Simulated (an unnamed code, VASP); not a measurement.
**Ti in VASP and in the unnamed code**

```
Ti
1.0
     0.00000    2.87802    2.87802
     2.87802    0.00000    2.87802
     2.87802    2.87802    0.00000
Ti
2
Direct
  0.12500 0.12500 0.12500
  0.87500 0.87500 0.87500
```

Alike in both runs: task relaxation of cell and atoms; functional LDA; k mesh 10 × 10 × 10; occupations fermi-dirac, width 0.1 eV; no spin polarisation.

|  | VASP | unnamed code |
| --- | --- | --- |
| version | VASP 6.6.1 | unnamed code |
| potentials or method | VASP PAW LDA potentials, release 64 (Ti_sv), cutoff 600 eV | plane waves (420 eV) with PAW, scalar-relativistic |
| valence electrons in the cell | 24 | 24 |

```tsv
	VASP	unnamed code	unnamed code less VASP
relaxed volume (Å³/atom)	19.47	19.26	-0.211
relaxed cell length with the largest relative difference (Å)	3.804	3.791	-0.0138
```

LDA's correlation is that of Perdew and Zunger in VASP and of Perdew and Wang (1992) in the unnamed code.

Noted on VASP's run: the volume moved by over 15 %.

Run times:

|  | VASP | unnamed code |
| --- | --- | --- |
| wall time | not given | 5.8 s |
| run on | 1 core | 2 threads |
| processor | Intel Xeon 6975P-C (Granite Rapids) | Arm Neoverse V1 |
| launch command | `mpirun -np 1 vasp_std > vasp.out` | not recorded |

Each time is that of a single run on a host shared with other jobs, which can slow it. The unnamed code's time covers its whole relaxation, of 6 steps. The unnamed code was a development build.
